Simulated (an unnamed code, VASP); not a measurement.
# Two plane-wave programs on CdSe

The input INCAR:

```
PREC     = Accurate       # precision mode
ENCUT    = 450            # plane-wave cutoff, eV
EDIFF    = 1E-7           # SCF threshold, eV
ISMEAR   = 0              # smearing method
SIGMA    = 0.02           # smearing width, eV
LREAL    = False          # projectors in reciprocal space
LASPH    = True           # aspherical terms in the spheres
NELM     = 120            # most SCF steps
ALGO     = Normal         # electronic algorithm
ISIF     = 2              # what is computed and relaxed
LWAVE    = False          # write WAVECAR
LCHARG   = False          # write CHGCAR
GGA      = PS             # functional
IBRION   = 2              # ionic algorithm
NSW      = 60             # ionic steps
EDIFFG   = -0.002         # ionic threshold
GGA_COMPAT= False        
NELMIN   = 4
```

File KPOINTS:

```
Automatic mesh
0
Gamma
  8 8 8
```

POSCAR

```
CdSe
1.0
    0.0243285853      3.0349910100      3.0106624247
    3.0349910100      0.0243285853      3.0106624247
    3.0593195952      3.0593195952      0.0000000000
Cd Se
1 1
Direct
    0.0000000000      0.0000000000      0.0000000000
    0.2500000000      0.2500000000      0.2500000000
```

Input for the unnamed code:

```yaml
crystal:
  lattice:
    - [0.0243285853, 3.03499101, 3.0106624247]
    - [3.03499101, 0.0243285853, 3.0106624247]
    - [3.0593195952, 3.0593195952, 0.0]
  atoms:
    - { symbol: Cd, position: [0.0, 0.0, 0.0] }
    - { symbol: Se, position: [0.25, 0.25, 0.25] }
basis:
  ecutwfc: 420
kpoints:
  mp_grid: { grid: [8, 8, 8] }
hamiltonian:
  xc: pbesol
  pseudopotentials: { kind: paw, paw: { folder: soft_1 } }
scf:
  occupations: { method: gaussian, width: 0.02 }
output:
  forces: true
  stress: true
  eigenvalues: true
relax:
  adjacent_minimum: "off"
  f_tol: 0.002
  max_steps: 40
```

Change from the starting cell: strained cell.

Alike in both runs: task relaxation of the atoms; functional PBEsol; k mesh 8 × 8 × 8; occupations gaussian, width 0.02 eV; no spin polarisation.

|  | VASP | unnamed code |
| --- | --- | --- |
| version | VASP 6.6.1 | unnamed code |
| potentials or method | VASP PAW PBE potentials, release 64 (Cd, Se) | scalar-relativistic, plane waves, PAW |
| plane-wave cutoff (eV) | 450 | 420 |
| valence electrons in the cell | 18 | 36 |

```tsv
	VASP	unnamed code	unnamed code less VASP
gap on the k mesh at the Fermi level, each at its own relaxed structure (eV)	0.48	0.48	-0.003
```

VASP's potentials were made for PBE, not for PBEsol, and the unnamed code warns of the same on its side. VASP's potentials hold 18 valence electrons a cell and the unnamed code's 36, so a difference there can come from the potentials and not from the codes. The unnamed code's warnings: stress scf threshold loose.

How long it took:

|  | unnamed code | VASP |
| --- | --- | --- |
| wall time | 25 s | not given |
| run on | 3 threads | 1 core |
| processor | Intel Xeon at 2.6 GHz (Ice Lake) | Intel Xeon 8259CL |
| launch command | `dft run input.yaml --threads 3 --pin off --max-ram 6144MiB --backend cpu --events-out ev --progress --plain --runs-dir out` | `mpirun -np 1 vasp_std > vasp.out` |

Each run was timed once on a shared host, so it is rough. The unnamed code's time covers its whole relaxation, of 3 steps. The unnamed code was a development build. These times show the scale of the cost.
